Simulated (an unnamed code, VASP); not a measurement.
# One calculation of Rh, two programs

File INCAR:

```
SYSTEM = Rh
PREC     = Accurate       ! precision mode
ENCUT    = 530            ! plane-wave cutoff, eV
EDIFF    = 1E-6           ! SCF threshold, eV
ISMEAR   = -1             ! smearing method
SIGMA    = 0.1            ! smearing width, eV
LREAL    = .False.        ! projectors in reciprocal space
LASPH    = .True.         ! aspherical terms in the spheres
NELM     = 120            ! most SCF steps
ALGO     = Normal         ! electronic algorithm
ISIF     = 2              ! what is computed and relaxed
LWAVE    = .False.        ! write WAVECAR
LCHARG   = .True.         ! write CHGCAR
LELF     = .True.         ! ELF
LVHAR    = .True.       
NBANDS   = 14             ! bands
GGA_COMPAT= .False.
```

Contents of KPOINTS:

```
regular mesh
0
Gamma
  14 14 14
  0 0 0
```

Contents of POSCAR:

```
Rh
1.0
    0.0000000000      1.8776226225      1.8776226225
    1.8776226225      0.0000000000      1.8776226225
    1.8776226225      1.8776226225      0.0000000000
Rh
1
Direct
    0.0000000000      0.0000000000      0.0000000000
```

Input for the unnamed code:

```yaml
crystal:
  lattice:
    - [0.0, 1.8776226225, 1.8776226225]
    - [1.8776226225, 0.0, 1.8776226225]
    - [1.8776226225, 1.8776226225, 0.0]
  atoms:
    - { symbol: Rh, position: [0.0, 0.0, 0.0] }
hamiltonian:
  xc: lda
  pseudopotentials:
    kind: paw
    paw:
      Rh: "pseudopotentials/Rh.paw"
basis:
  ecutwfc: 800
  fft_grid_basis: typed
kpoints:
  mp_grid: { grid: [14, 14, 14], shift: [0, 0, 0] }
magnetization:
  spin_polarized: false
scf:
  occupations: { method: fermi_dirac, width: 0.1 }
  lower_state_search: "off"
output:
  stress: true
```

Alike in both runs: task single point; functional LDA; k mesh 14 × 14 × 14; occupations fermi-dirac, width 0.1 eV; no spin polarisation.

```csv
,VASP,unnamed code
version,VASP 6.6.1,unnamed code
potentials or method,"VASP PAW LDA potentials, release 64 (Rh_sv_GW), cutoff 530 eV","plane waves (800 eV) with PAW, scalar-relativistic"
valence electrons in the cell,17,17
```

|  | VASP | unnamed code | unnamed code less VASP |
| --- | --- | --- | --- |
| pressure (GPa) | -2.0 | 0.0 | +1.97 |

LDA's correlation is that of Perdew and Zunger in VASP and of Perdew and Wang (1992) in the unnamed code.

Run times:

|  | unnamed code | VASP |
| --- | --- | --- |
| wall time | 1.3 s | not given |
| run on | 2 threads | 1 core |
| processor | Intel Xeon Platinum 8259CL (Skylake/Cascade Lake) | AMD EPYC 9R45 (Zen 5) |
| launch command | `dft run input.yaml --threads 2 --pin off --max-ram 5120MiB --backend cpu --events-out ev --progress --plain --runs-dir out` | `mpirun -np 1 vasp_std > vasp.out` |

Each time is that of a single run on a shared host, so it is rough. A time includes anything else that the run computed. The unnamed code was a development build. These times show the scale of the cost.
